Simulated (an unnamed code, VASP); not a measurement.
**One calculation of Cu3B, two programs**

The input INCAR:

```
PREC     = Accurate       # precision mode
ENCUT    = 820            # plane-wave cutoff, eV
EDIFF    = 1E-6           # SCF threshold, eV
ISMEAR   = 0              # smearing method
SIGMA    = 0.1            # smearing width, eV
LREAL    = F              # projectors in reciprocal space
LASPH    = T              # aspherical terms in the spheres
NELM     = 120            # most SCF steps
ALGO     = Normal         # electronic algorithm
ISIF     = 2              # what is computed and relaxed
LWAVE    = F              # write WAVECAR
LCHARG   = F              # write CHGCAR
GGA      = PE             # functional
NBANDS   = 38             # bands
GGA_COMPAT= F
```

File KPOINTS:

```
Automatic mesh
0
Gamma
  6 6 4
```

The input POSCAR:

```
Cu3B
1.0
    2.5853376917      0.0000000000      0.0000000000
   -1.2926688458      2.2389681184      0.0000000000
    0.0000000000      0.0000000000      7.3117846128
Cu B
3 1
Direct
    0.6666666667      0.3333333333      0.5000000000
    0.3333333333      0.6666666667      0.2076384684
    0.3333333333      0.6666666667      0.7923615316
    0.6666666667      0.3333333333      0.0000000000
```

Input for the unnamed code:

```yaml
crystal:
  lattice:
    - [2.5853376917, 0.0, 0.0]
    - [-1.2926688458, 2.2389681184, 0.0]
    - [0.0, 0.0, 7.3117846128]
  atoms:
    - { symbol: Cu, position: [0.6666666667, 0.3333333333, 0.5] }
    - { symbol: Cu, position: [0.3333333333, 0.6666666667, 0.2076384684] }
    - { symbol: Cu, position: [0.3333333333, 0.6666666667, 0.7923615316] }
    - { symbol: B, position: [0.6666666667, 0.3333333333, 0.0] }
basis:
  ecutwfc: 420
kpoints:
  mp_grid: { grid: [6, 6, 4] }
hamiltonian:
  xc: pbe
scf:
  occupations: { method: gaussian, width: 0.1 }
  lower_state_search: "off"
output:
  forces: true
  stress: true
  eigenvalues: true
```

Change from the starting cell: species swapped into the GaAg3 type (P-6m2, No. 187).

Alike in both runs: task single point; functional PBE; k mesh 6 × 6 × 4; occupations gaussian, width 0.1 eV; no spin polarisation.

```csv
,VASP,unnamed code
version,VASP 6.6.1,unnamed code
potentials or method,"VASP PAW PBE potentials, release 64 (Cu_sv_GW, B)","scalar-relativistic, plane waves, PAW"
plane-wave cutoff (eV),820,420
valence electrons in the cell,60,60
```

|  | VASP | unnamed code | unnamed code less VASP |
| --- | --- | --- | --- |
| gap on the k mesh at the Fermi level (eV) | none | none | - |
| pressure (GPa) | -1.0 | 0.6 | +1.64 |
| traceless stress, the component that is largest in VASP (GPa) | -5.62 | -5.64 | -0.022 |
| rms of the force components (eV/Å) | 0.039 | 0.040 | +0.0007 |

Atom by atom the forces differ by 0.001 eV/Å (rms over components). A gap of «none» marks a metal or a gap that the smearing closes.

The k mesh is coarse, so the values compare programs but aren't converged.

Run times:

|  | unnamed code | VASP |
| --- | --- | --- |
| wall time | 5.8 s | not given |
| run on | 1 thread | 1 core |
| processor | Intel Xeon at 2.5 GHz (Skylake/Cascade Lake) | Intel Xeon Platinum 8259CL (Skylake/Cascade Lake) |
| launch command | `dft run input.yaml --threads 1 --pin off --max-ram 2560MiB --backend cpu --events-out ev --progress --plain --runs-dir out` | `mpirun -np 1 vasp_std > vasp.out` |

Each time is that of a single run on a shared host, so it is rough. A run may also have computed things that aren't shown. The unnamed code was a development build. These times show the scale of the cost.
